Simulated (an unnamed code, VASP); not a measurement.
# V: VASP beside the unnamed code

```
V
1.0
     3.03869    0.00000    0.00000
     0.00000    3.03869    0.00000
     0.00000    0.00000    3.03869
V
3
Direct
  0.50000 0.00000 0.00000
  0.00000 0.50000 0.00000
  0.00000 0.00000 0.50000
```

Alike in both runs: task relaxation of cell and atoms; functional PBE; k mesh 6 × 6 × 6; occupations gaussian, width 0.1 eV; collinear spin.

|  | VASP | unnamed code |
| --- | --- | --- |
| version | VASP 6.6.1 | unnamed code |
| potentials or method | VASP PAW PBE potentials, release 64 (V_sv), cutoff 600 eV | scalar-relativistic, plane waves, PAW |
| valence electrons in the cell | 39 | 39 |

```tsv
	VASP	unnamed code	unnamed code less VASP
gap on the k mesh at the Fermi level, each at its own relaxed structure (eV)	none	none	-
net moment per atom (μB)	0.00	0.00	0.000
relaxed volume (Å³/atom)	15.51	15.61	+0.106
relaxed cell length with the largest relative difference (Å)	3.597	3.605	+0.0082
```

A gap of «none» marks a metal or a gap that the smearing closes. The unnamed code's warnings: seeded moment not kept.

Noted on VASP's run: the volume moved by over 15 %.

Run times:

|  | VASP | unnamed code |
| --- | --- | --- |
| wall time | not given | 21 s |
| run on | 1 core | 1 thread |
| processor | AMD EPYC 9R45 (Zen 5) | Arm Neoverse V2 |
| launch command | `mpirun -np 1 vasp_std > vasp.out` | `dft run input.yaml --threads 1 --pin off --max-ram 2560MiB --backend cpu --events-out ev --progress --plain --runs-dir out` |

Each time is that of a single run on a shared host, so it is rough. The unnamed code's time covers its whole relaxation, of 9 steps. The unnamed code was a development build. These times show the scale of the cost.
